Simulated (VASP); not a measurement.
The system is Al3Cu2.

```
Al Cu
1.0
     4.09195    0.00000    0.00000
    -2.04598    3.54373    0.00000
     0.00000    0.00000    4.99278
Al Cu
3 2
Cartesian
  0.0000 0.0000 0.0000
  0.0000 2.3625 1.7471
  2.0460 1.1812 3.2457
  0.0000 2.3625 4.1915
  2.0460 1.1812 0.8013
```

Base run:

- Program: VASP 6.6.1
- Functional: r2SCAN
- Potentials or basis: VASP PAW PBE potentials, release 64 (Al, Cu)
- Cutoff: 520 eV
- k mesh: 6 × 6 × 4
- Occupations: gaussian, width 0.1 eV
- Spin: no spin polarisation

Its results: band gap on the k mesh zero (an odd number of electrons rules out a gap without spin polarisation); pressure 0.3 GPa; largest force 0.044 eV/Å.

**Question.** The run is repeated on the same cell with these changes: k mesh from 6 × 6 × 4 to 1 × 1 × 1. What comes out?

**Answer.** Band gap on the k mesh zero (an odd number of electrons rules out a gap without spin polarisation); pressure 8.9 GPa; largest force 0.911 eV/Å.

Caveats: some runs use coarse meshes; the PAW data sets were made with another functional, which shifts forces and pressure a little.

Cost: of two timed runs behind this (r2SCAN single point; inputs of 5 atoms), the shorter took 15 s of wall time and the longer 87 s, on one MPI rank of AMD EPYC 9R45 (Zen 5). Launch command of the longer: `mpirun -np 1 vasp_std > vasp.out`. The hosts were shared with other jobs, which can slow a run.
